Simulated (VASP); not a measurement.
# Na (P6_3/mmc) in VASP: notebook

The runs below take Na through relaxation of shape and atoms at fixed volume, relaxation of cell and atoms, with PBE.

Everything below comes from runs of VASP 6.6.1. Logs are shortened: lines on timing, memory, paths and dates and some standing lists are left out, and cuts for length are marked.

**1. The cell of the first run**

Symmetry: P6_3/mmc, No. 194, hexagonal system. Conventional cell: a = 3.617 Å, b = 3.617 Å, c = 11.507 Å, α = 90.00°, β = 90.00°, γ = 120.00°. Within 4.7 Å of Na (site symmetry -3m) lie 12 Na at 3.55 to 3.62 Å. Na (site symmetry -6m2) has 12 Na at 3.55 to 3.62 Å within 4.7 Å.

This isn't the form of Na at room conditions, which is bcc.

**2. Relaxation of shape and atoms at fixed volume, PBE**

INCAR

```
ALGO = Normal
EDIFF = 1E-7
EDIFFG = -0.005
ENCUT = 600
GGA = PE
IBRION = 2
ISIF = 4
ISMEAR = -1
LASPH = T
LCHARG = F
LREAL = F
LWAVE = F
NELM = 60
NSW = 50
PREC = Accurate
SIGMA = 0.1
```

KPOINTS

```
k-points
0
Gamma
  8 8 5
```

POSCAR

```
Na
1.0
    3.6171331893      0.0000000000      0.0000000000
   -1.8085665946      3.1325292308      0.0000000000
    0.0000000000      0.0000000000     11.5065926935
Na
4
Direct
    0.0000000000      0.0000000000      0.0000000000
    0.0000000000      0.0000000000      0.5000000000
    0.3333333333      0.6666666667      0.2500000000
    0.6666666667      0.3333333333      0.7500000000
```

Potentials or basis: VASP PAW PBE potentials, release 64 (Na_pv).

On the command line:

```
cat potpaw_PBE.64/Na_pv/POTCAR > POTCAR
mpirun -np 1 vasp_std > vasp.out
```

OUTCAR:

```text
EDIFF = 1E-7
   EDIFFG = -0.005
   ENCUT = 600
   GGA = PE
   IBRION = 2
   ISIF = 4
   ISMEAR = -1
   LASPH = T
   LREAL = F
   NELM = 60
   NSW = 50
   PREC = Accurate

 ion  position               nearest neighbor table
   1  0.000  0.000  0.000-
   2  0.000  0.000  0.500-
   3  0.333  0.667  0.250-
   4  0.667  0.333  0.750-

  LATTYP: Found a hexagonal cell.
 ALAT       =     3.6171331893
 C/A-ratio  =     3.1811360244

  Lattice vectors:

 A1 = (   3.6171331893,   0.0000000000,   0.0000000000)
 A2 = (  -1.8085665946,   3.1325292308,   0.0000000000)
 A3 = (   0.0000000000,   0.0000000000,  11.5065926935)

Analysis of symmetry for initial positions (statically):
=====================================================================
 Subroutine PRICEL returns:
 Original cell was already a primitive cell.

 Routine SETGRP: Setting up the symmetry group for a
 hexagonal supercell.

 Subroutine GETGRP returns: Found 24 space group operations
 (whereof 12 operations were pure point group operations)
 out of a pool of 24 trial point group operations.

The static configuration has the point symmetry D_3d.
 The point group associated with its full space group is D_6h.

Analysis of symmetry for dynamics (positions and initial velocities):
=====================================================================
 Subroutine PRICEL returns:
 Original cell was already a primitive cell.

 Routine SETGRP: Setting up the symmetry group for a
 hexagonal supercell.

 Subroutine GETGRP returns: Found 24 space group operations
 (whereof 12 operations were pure point group operations)
 out of a pool of 24 trial point group operations.

The dynamic configuration has the point symmetry D_3d.
 The point group associated with its full space group is D_6h.

 Subroutine INISYM returns: Found 24 space group operations
 (whereof 12 operations are pure point group operations),
 and found     1 'primitive' translations

----------------------------------------------------------------------------------------

                                     Primitive cell

  volume of cell :     130.3786

  direct lattice vectors                    reciprocal lattice vectors
     3.617133189  0.000000000  0.000000000     0.276462034  0.159615430  0.000000000
    -1.808566595  3.132529231  0.000000000     0.000000000  0.319230860  0.000000000
     0.000000000  0.000000000 11.506592694     0.000000000  0.000000000  0.086906700

  length of vectors
     3.617133189  3.617133189 11.506592694     0.319230860  0.319230860  0.086906700

  position of ions in fractional coordinates (direct lattice)
     0.000000000  0.000000000  0.000000000
     0.000000000  0.000000000  0.500000000
     0.333333333  0.666666667  0.250000000
     0.666666667  0.333333333  0.750000000

  ion indices of the primitive-cell ions
   primitive index   ion index
                 1           1
                 2           2
                 3           3
                 4           4

----------------------------------------------------------------------------------------

 KPOINTS: k-points

Automatic generation of k-mesh.
 Grid dimensions read from file:
 generate k-points for:    8    8    5

 Generating k-lattice:

  Cartesian coordinates                     Fractional coordinates (reciprocal lattice)
     0.034557754  0.019951929  0.000000000     0.125000000  0.000000000  0.000000000
     0.000000000  0.039903857  0.000000000     0.000000000  0.125000000  0.000000000
     0.000000000  0.000000000  0.017381340     0.000000000  0.000000000  0.200000000

  Length of vectors
     0.039903857  0.039903857  0.017381340

  Shift w.r.t. Gamma in fractional coordinates (k-lattice)
     0.000000000  0.000000000  0.000000000

 Subroutine IBZKPT returns following result:
 ===========================================

 Found     30 irreducible k-points:

 Following reciprocal coordinates:
            Coordinates               Weight
  0.000000  0.000000  0.000000      1.000000
  0.125000  0.000000  0.000000      6.000000
  0.250000  0.000000  0.000000      6.000000
  0.375000  0.000000  0.000000      6.000000
  0.500000  0.000000  0.000000      3.000000
  0.125000  0.125000  0.000000      6.000000
[... 16 lines left out ...]
  0.250000  0.000000  0.400000     12.000000
  0.375000  0.000000  0.400000     12.000000
 [... further k-points ...]
   k-points           NKPTS =     30   k-points in BZ     NKDIM =     30   number of bands    NBANDS=     18
   number of dos      NEDOS =    301   number of ions     NIONS =      4
   total plane-waves  NPLWV =  86400
   dimension x,y,z NGX =    30 NGY =   30 NGZ =   96
   dimension x,y,z NGXF=    60 NGYF=   60 NGZF=  192
   ions per type =               4
   NGX,Y,Z   is equivalent  to a cutoff of  13.79, 13.79, 13.87 a.u.
   NGXF,Y,Z  is equivalent  to a cutoff of  27.58, 27.58, 27.74 a.u.
 SYSTEM =  unknown system
   PREC   = accura    normal or accurate (medium, high low for compatibility)
   ISTART =      0    job   : 0-new  1-cont  2-samecut
   ICHARG =      2    charge: 1-file 2-atom 10-const
   ISPIN  =      1    spin polarized calculation?
   LNONCOLLINEAR =      F non collinear calculations
   LSORBIT =      F    spin-orbit coupling
   LASPH  =      T    aspherical Exc in radial PAW
   ENCUT  =  600.0 eV  44.10 Ry    6.64 a.u.   7.22  7.22 22.98*2*pi/ulx,y,z
   NELM   =     60;   NELMIN=  2; NELMDL= -5     # of ELM steps
   EDIFF  = 0.1E-06   stopping-criterion for ELM
   LREAL  =      F    real-space projection
   EDIFFG = -.5E-02   stopping-criterion for IOM
   NSW    =     50    number of steps for IOM
   IBRION =      2    ionic relax: 0-MD 1-quasi-New 2-CG
   NFREE  =      1    steps in history (QN), initial steepest desc. (CG)
   ISIF   =      4    stress and relaxation
   ISYM   =      2    0-nonsym 1-usesym 2-fastsym
   POTIM  = 0.5000    time-step for ionic-motion
   TEBEG  =    0.0;   TEEND  =   0.0 temperature during run
   PSTRESS=    0.0 pullay stress
   NELECT =      28.0000    total number of electrons
   NUPDOWN=      -1.0000    fix difference up-down
   EMIN   =  10.00;   EMAX   =-10.00  energy-range for DOS
   EFERMI =   0.00;   METHOD = LEGACY
   ISMEAR =    -1;   SIGMA  =   0.10  broadening in eV -4-tet -1-fermi 0-gaus
   EFERMI_NEDOS =   21; number of points for ismear=-14 and -15
   IALGO  =     38    algorithm
   IMIX   =      4    mixing-type and parameters
     AMIX     =   0.40;   BMIX     =  1.00
     AMIX_MAG =   1.60;   BMIX_MAG =  1.00
  volume/ion in A,a.u.               =      32.59       219.96
  Fermi-wavevector in a.u.,A,eV,Ry     =   0.980375  1.852639 13.077027  0.961134
  Thomas-Fermi vector in A             =   2.111300
   LORBIT       =      0    0 simple, 1 ext, 2 COOP (PROOUT), +10 PAW based schemes
   GGA     = PE    functional components
   LHFCALC =     F    Hartree Fock is set to
   AEXX    =    0.0000 exact exchange contribution
   IVDW    =     0    specifies the selected vdW correction
   LEPSILON=     F    determine dielectric tensor
   LRPA    =     F    only Hartree local field effects (RPA)
 conjugate gradient relaxation of ions
 non-spin polarized calculation
  energy-cutoff  :      600.00
  volume of cell :      130.38
 maximum number of plane-waves:      4368
 NGX is ok and might be reduce to    30

--------------------------------------- Ionic step        1  -------------------------------------------

 number of electron      27.9999981 magnetization

 Free energy of the ion-electron system (eV)
  ---------------------------------------------------
  ext. energy  EPLUGINS =         0.00000000
  ---------------------------------------------------
  free energy    TOTEN  =        -5.21088569 eV

  energy without entropy =       -5.15821981  energy(sigma->0) =       -5.18455275

------------------------ aborting loop because EDIFF is reached ----------------------------------------

  FORCE on cell =-STRESS in cart. coord.  units (eV):
  Direction    XX          YY          ZZ          XY          YZ          ZX
  --------------------------------------------------------------------------------------
  -------------------------------------------------------------------------------------
  Total        1.0237925      1.0237925      1.0660374      0.0000000      0.0000000      0.0000000
  in kB       12.5810293     12.5810293     13.1001615      0.0000000      0.0000000      0.0000000
  external PRESSURE =      12.7540733 kB  Pullay stress =       0.0000000 kB
[... 61 lines left out ...]
  energy  without entropy=       -5.1581741053  energy(sigma->0) =       -5.18453650

--------------------------------------- Ionic step        3  -------------------------------------------

 number of electron      27.9999983 magnetization

 Free energy of the ion-electron system (eV)
  ---------------------------------------------------
  ext. energy  EPLUGINS =         0.00000000
  ---------------------------------------------------
  free energy    TOTEN  =        -5.21092396 eV

  energy without entropy =       -5.15801844  energy(sigma->0) =       -5.18447120

 E-fermi :   0.7000     XC(G=0):  -6.8471

 val. band max:        0.6912698365   @ k =   0.3750   0.1250   0.4000
 cond. band min:       0.7672002333   @ k =   0.2500   0.2500   0.2000
 fundamental gap:      0.0759303967
 Fermi energy:         0.7000151912

 k-point     1 :       0.0000    0.0000    0.0000
  band No.  band energies     occupation
      1     -24.1431      2.00000
      2     -24.1142      2.00000
      3     -24.1138      2.00000
      4     -24.0923      2.00000
      5     -24.0923      2.00000
      6     -24.0880      2.00000
[... 10 lines left out ...]
     17       1.9748      0.00001
     18       6.9796      0.00000
[... 466 lines left out ...]
      2     -24.1298      2.00000
      3     -24.1276      2.00000
      4     -24.1239      2.00000
      5     -24.1108      2.00000
      6     -24.1065      2.00000
[... 10 lines left out ...]
     17       3.2905      0.00000
     18       3.4921      0.00000

 [... further k-points ...]

------------------------ aborting loop because EDIFF is reached ----------------------------------------

  FORCE on cell =-STRESS in cart. coord.  units (eV):
  Direction    XX          YY          ZZ          XY          YZ          ZX
  --------------------------------------------------------------------------------------
  -------------------------------------------------------------------------------------
  Total        1.0326324      1.0326324      1.0476894      0.0000000     -0.0000000      0.0000000
  in kB       12.6896588     12.6896588     12.8746894      0.0000000     -0.0000000      0.0000000
  external PRESSURE =      12.7513357 kB  Pullay stress =       0.0000000 kB
[... 19 lines left out ...]
  FREE ENERGIE OF THE ION-ELECTRON SYSTEM (eV)
  ---------------------------------------------------
  free  energy   TOTEN  =        -5.2109239649 eV

  energy  without entropy=       -5.1580184362  energy(sigma->0) =       -5.18447120

 reached required accuracy - stopping structural energy minimisation
```

Wall time 2.4 min (1 thread of Intel Xeon Platinum 8488C (Sapphire Rapids), shared host); peak memory 0.3 GiB.

What came out:

```yaml
Free_energy: -5.2109 eV
Energy_gained_by_relaxing: 0.0 meV/atom
Ionic_steps: 3
Pressure_after_relaxing: 1.3 GPa
Band_gap_on_the_k_mesh: zero (bands 14 and 15 overlap by 3.50 eV)
```

Final structure:
```
CELL_PARAMETERS angstrom
3.61468 0.00000 0.00000
-1.80734 3.13040 0.00000
0.00000 0.00000 11.52223
ATOMIC_POSITIONS crystal
Na 0.00000 0.00000 0.00000
Na 0.00000 0.00000 0.50000
Na 0.33333 0.66667 0.25000
Na 0.66667 0.33333 0.75000
```

Levels at points of the mesh, in eV from the Fermi level:
| k point | band 11 | band 12 | band 13 | band 14 | band 15 | band 16 | band 17 | band 18 |
| --- | --- | --- | --- | --- | --- | --- | --- | --- |
| (0.00, 0.00, 0.00) | -24.78 | -24.78 | -3.53 | -2.37 | -2.37 | 0.72 | 1.27 | 6.28 |
| (0.50, 0.00, 0.00) | -24.79 | -24.79 | 0.24 | 0.33 | 1.13 | 1.24 | 1.59 | 1.70 |

**3. Relaxation of cell and atoms, PBE**

This run uses another cell than the first one, of 36.97 Å³/atom.

INCAR

```
  PREC = Accurate
  ENCUT = 600
  EDIFF = 1E-6
  ISMEAR = -1
  SIGMA = 0.1
  LREAL = F
  LASPH = T
  NELM = 60
  ALGO = Normal
  ISIF = 3
  LWAVE = F
  LCHARG = F
  GGA = PE
  IBRION = 2
  NSW = 60
  EDIFFG = -0.005
```

KPOINTS

```
regular mesh
0
Gamma
  8 8 5
```

POSCAR

```
Na
1.0
    4.9357784436      0.0000000000      0.0000000000
   -2.4678892218      4.2745095196      0.0000000000
    0.0000000000      0.0000000000      7.0088053898
Na
4
Direct
    0.0000000000      0.0000000000      0.0000000000
    0.0000000000      0.0000000000      0.5000000000
    0.3333333333      0.6666666667      0.2500000000
    0.6666666667      0.3333333333      0.7500000000
```

Potentials or basis: VASP PAW PBE potentials, release 64 (Na_pv).

On the command line:

```
cat potpaw_PBE.64/Na_pv/POTCAR > POTCAR
mpirun -np 1 vasp_std > vasp.out
```

OUTCAR:

```text
PREC = Accurate
   ENCUT = 600
   EDIFF = 1E-6
   ISMEAR = -1
   LREAL = F
   LASPH = T
   NELM = 60
   ISIF = 3
   GGA = PE
   IBRION = 2
   NSW = 60
   EDIFFG = -0.005

 ion  position               nearest neighbor table
   1  0.000  0.000  0.000-
   2  0.000  0.000  0.500-
   3  0.333  0.667  0.250-
   4  0.667  0.333  0.750-

  LATTYP: Found a hexagonal cell.
 ALAT       =     4.9357784436
 C/A-ratio  =     1.4200000000

  Lattice vectors:

 A1 = (   4.9357784436,   0.0000000000,   0.0000000000)
 A2 = (  -2.4678892218,   4.2745095196,   0.0000000000)
 A3 = (   0.0000000000,   0.0000000000,   7.0088053898)

Analysis of symmetry for initial positions (statically):
=====================================================================
 Subroutine PRICEL returns:
 Original cell was already a primitive cell.
[... 797 lines left out ...]
     17       2.8373      0.00000
     18       3.1145      0.00000

 [... further k-points ...]

[... ionic steps 4 to 24 ...]

--------------------------------------- Ionic step       25  -------------------------------------------

 number of electron      28.0000199 magnetization

------------------------ aborting loop because EDIFF is reached ----------------------------------------
[... 71 lines left out ...]
--------------------------------------- Ionic step       27  -------------------------------------------

 number of electron      28.0000195 magnetization

 Free energy of the ion-electron system (eV)
  ---------------------------------------------------
  ext. energy  EPLUGINS =         0.00000000
  ---------------------------------------------------
  free energy    TOTEN  =        -5.19975336 eV

  energy without entropy =       -5.14321667  energy(sigma->0) =       -5.17148502

 E-fermi :   0.4073     XC(G=0):  -6.6002

 val. band max:        0.3085937351   @ k =   0.1250   0.0000   0.4000
 cond. band min:       0.4189383206   @ k =   0.2500   0.2500   0.2000
 fundamental gap:      0.1103445855
 Fermi energy:         0.4072690785

 k-point     1 :       0.0000    0.0000    0.0000
  band No.  band energies     occupation
      1     -24.4853      2.00000
      2     -24.4664      2.00000
      3     -24.4632      2.00000
      4     -24.4520      2.00000
      5     -24.4520      2.00000
      6     -24.4476      2.00000
[... 526 lines left out ...]
  FREE ENERGIE OF THE ION-ELECTRON SYSTEM (eV)
  ---------------------------------------------------
  free  energy   TOTEN  =        -5.1997533615 eV

  energy  without entropy=       -5.1432166702  energy(sigma->0) =       -5.17148502

 reached required accuracy - stopping structural energy minimisation
```

Run time: 16 min. Hardware: 1 thread of Intel Xeon Platinum 8488C (Sapphire Rapids), shared host; peak memory 0.32 GiB.

Results:

```
Free energy                           : -5.1998 eV
Relaxed volume                        : 35.70 Å³/atom
Relaxed cell                          : a = 3.817 Å, b = 3.817 Å, c = 11.319 Å, α = 90.00°, β = 90.00°, γ = 120.00°
Space group after relaxing (to 0.1 Å) : P6_3/mmc (No. 194)
Pressure after relaxing               : 0.0 GPa
Band gap on the k mesh                : zero (bands 14 and 15 overlap by 3.04 eV)
```

Final structure:
```xyz
4
Lattice="3.8169 0.0000 0.0000 -1.9085 3.3056 0.0000 0.0000 0.0000 11.3194" Properties=species:S:1:pos:R:3 pbc="T T T"
Na    0.0000    0.0000    0.0000
Na    0.0000    0.0000    5.6597
Na    0.0000    2.2037    2.8298
Na    1.9085    1.1019    8.4895
```

Levels at points of the mesh, in eV from the Fermi level:
```tsv
k point	band 10	band 11	band 12	band 13	band 14	band 15	band 16	band 17	band 18
(0.00, 0.00, 0.00)	-24.85	-24.85	-24.84	-3.33	-2.12	-2.12	1.08	1.63	6.80
(0.50, 0.00, 0.00)	-24.86	-24.85	-24.85	0.09	0.14	1.04	1.11	1.45	1.51
```

Caveat: a cell axis changed by over 15 % at a fixed basis, so the end point is rough.

The gap in the log of VASP goes by the Fermi energy; the results here count the filled bands.